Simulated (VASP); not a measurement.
A run of VASP 6.6.1 is set up as follows.

Contents of INCAR:

```
SYSTEM = Cl
  ALGO = Normal
  EDIFF = 1E-6
  ENCUT = 400
  GGA = PE
  GGA_COMPAT = .False.
  ISIF = 2
  ISMEAR = 0
  IVDW = 12
  LASPH = .True.
  LCHARG = .False.
  LREAL = .False.
  LWAVE = .False.
  NBANDS = 14
  NELM = 120
  NELMDL = -8
  PREC = Accurate
  SIGMA = 0.005
```

The input KPOINTS:

```
k-points
0
Gamma
  1 1 1
  0 0 0
```

The input POSCAR:

```
Cl
1.0
   12.2435518912      0.0000000000      0.0000000000
    0.0000000000     12.7435518912      0.0000000000
    0.0000000000      0.0000000000     13.2435518912
Cl
2
Direct
    0.5111336176      0.4673064394      0.5653321924
    0.4986795724      0.5458791706      0.4346711076
```

Potentials or basis: VASP PAW PBE potentials, release 64 (Cl).

Command:

```bash
$ cat potpaw_PBE.64/Cl/POTCAR > POTCAR
$ mpirun -np 1 vasp_gam > vasp.out
```

(1) What does it give for the largest force?

(2) Estimate the dispersion energy per atom.

(3) Estimate the gap between the frontier levels.

## Answers

(1) 0.211 eV/Å.

(2) -0.014 eV.

(3) 2.99 eV.

Time and hardware: the PBE+D3(BJ) single point behind this (2 atoms in its input) needed 93 s on one MPI rank of Intel Xeon (Emerald Rapids). The host was shared with other jobs, which can slow a run.
